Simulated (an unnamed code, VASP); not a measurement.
# KNaHCl in VASP and in the unnamed code

```
K Na H Cl
1.0
     3.95973    0.00000    0.00000
    -1.97987    3.42923    0.00000
     0.00000    0.00000    7.01149
K Na H Cl
1 1 1 1
Direct
  0.33333 0.66667 0.34509
  0.00000 0.00000 0.88759
  0.66667 0.33333 0.11048
  0.66667 0.33333 0.64613
```

Change from the starting cell: species swapped into the SrGaSnH type (P3m1, No. 156).

Alike in both runs: functional PBE; k mesh 4 × 4 × 3; occupations gaussian, width 0.15 eV; no spin polarisation.

The unnamed code relaxed the structure, and its values are those at the end. VASP's run is a single point on that final structure, the one shown.

|  | VASP | unnamed code |
| --- | --- | --- |
| version | VASP 6.6.1 | unnamed code |
| potentials or method | VASP PAW PBE potentials, release 64 (K_sv, Na_pv, H, Cl), cutoff 500 eV | scalar-relativistic, plane waves, PAW |
| valence electrons in the cell | 24 | 26 |

```csv
,VASP,unnamed code,unnamed code less VASP
gap on the k mesh at the Fermi level (eV),3.71,3.71,+0.001
least direct gap on the mesh (eV),3.83,3.83,0.000
pressure (GPa),-0.1,-0.1,+0.03
rms of the force components (eV/Å),0.004,0.005,+0.0005
```

The functional is the same, so the differences come from potentials, cutoffs and numerics. VASP's potentials hold 24 valence electrons a cell and the unnamed code's 26, so a difference there can come from the potentials and not from the codes.

The k mesh is coarse, so the values compare programs but aren't converged.

Cost of the runs:

|  | VASP | unnamed code |
| --- | --- | --- |
| wall time | not given | 29 s |
| run on | 1 core | 1 thread |
| processor | Intel Xeon 8259CL | Arm Neoverse V1 |
| launch command | `mpirun -np 1 vasp_std > vasp.out` | `dft run input.yaml --threads 1 --pin off --max-ram 2560MiB --backend cpu --events-out ev --progress --plain --runs-dir out` |

Each run was timed once on a host shared with other jobs, which can slow it. The unnamed code's time covers its whole relaxation, of 13 steps. The unnamed code was a development build.
